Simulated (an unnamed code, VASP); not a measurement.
Li3BH6 in VASP and in the unnamed code

INCAR

```
SYSTEM = Li3BH6
ALGO = Normal
EDIFF = 1E-6
EDIFFG = -0.04
ENCUT = 600
GGA = PE
IBRION = 2
ISIF = 3
ISMEAR = 0
LASPH = .True.
LCHARG = .False.
LREAL = .False.
LWAVE = .False.
NELM = 100
NSW = 90
PREC = Accurate
SIGMA = 0.1
```

The input KPOINTS:

```
k-points
0
Gamma
  4 4 4
  0 0 0
```

File POSCAR:

```
Li3BH6
1.0
   -2.9154969400      2.9645001200      3.0079412900
    2.9154969400     -2.9645001200      3.0079412900
    2.9154969400      2.9645001200     -3.0079412900
Li B H
3 1 6
Direct
    0.0000000000      0.0000000000      0.0000000000
    0.7168241600      0.5000000000      0.2168241600
    0.2831758400      0.5000000000      0.7831758400
    0.5000000000      0.0000000000      0.5000000000
    0.8695106200      0.2083830300      0.6611275900
    0.4527445600      0.7916169700      0.6611275900
    0.1304893800      0.7916169700      0.3388724100
    0.5472554400      0.2083830300      0.3388724100
    0.5000000000      0.6797061900      0.1797061900
    0.5000000000      0.3202938100      0.8202938100
```

Input for the unnamed code:

```yaml
crystal:
  lattice:
    - [-2.91549694, 2.96450012, 3.00794129]
    - [2.91549694, -2.96450012, 3.00794129]
    - [2.91549694, 2.96450012, -3.00794129]
  atoms:
    - { symbol: Li, position: [0.0, 0.0, 0.0] }
    - { symbol: Li, position: [0.71682416, 0.5, 0.21682416] }
    - { symbol: Li, position: [0.28317584, 0.5, 0.78317584] }
    - { symbol: B, position: [0.5, 0.0, 0.5] }
    - { symbol: H, position: [0.86951062, 0.20838303, 0.66112759] }
    - { symbol: H, position: [0.45274456, 0.79161697, 0.66112759] }
    - { symbol: H, position: [0.13048938, 0.79161697, 0.33887241] }
    - { symbol: H, position: [0.54725544, 0.20838303, 0.33887241] }
    - { symbol: H, position: [0.5, 0.67970619, 0.17970619] }
    - { symbol: H, position: [0.5, 0.32029381, 0.82029381] }
basis:
  ecutwfc: 420
kpoints:
  mp_grid: { grid: [4, 4, 4] }
hamiltonian:
  xc: pbe
scf:
  occupations: { method: gaussian, width: 0.1 }
  lower_state_search: "off"
output:
  forces: true
  stress: true
  eigenvalues: true
relax:
  adjacent_minimum: "off"
  f_tol: 0.04
  max_steps: 70
  cell: { stress_tol: 0.4 }
```

Alike in both runs: task relaxation of cell and atoms; functional PBE; k mesh 4 × 4 × 4; occupations gaussian, width 0.1 eV; no spin polarisation.

```csv
,VASP,unnamed code
version,VASP 6.6.1,unnamed code
potentials or method,"VASP PAW PBE potentials, release 64 (Li_sv, B, H), cutoff 600 eV","scalar-relativistic, plane waves, PAW"
valence electrons in the cell,18,18
```

```csv
,VASP,unnamed code,unnamed code less VASP
"gap on the k mesh at the Fermi level, each at its own relaxed structure (eV)",0.88,0.86,-0.017
relaxed volume (Å³/atom),8.19,8.27,+0.075
relaxed cell length with the largest relative difference (Å),4.741,4.756,+0.0145
```

Noted on VASP's run: the cutoff is short for stress, so the pressure is rough; the volume moved by over 15 %.

Time and hardware:

|  | VASP | unnamed code |
| --- | --- | --- |
| wall time | not given | 20 s |
| run on | 1 core | 1 thread |
| processor | Intel Xeon 8259CL | Arm Neoverse V2 |
| launch command | `mpirun -np 1 vasp_std > vasp.out` | `dft run input.yaml --threads 1 --pin off --max-ram 2048MiB --backend cpu --events-out ev --progress --plain --runs-dir out` |

Each run was timed once on a host shared with other jobs, which can slow it. The unnamed code's time covers its whole relaxation, of 10 steps. The unnamed code was a development build.
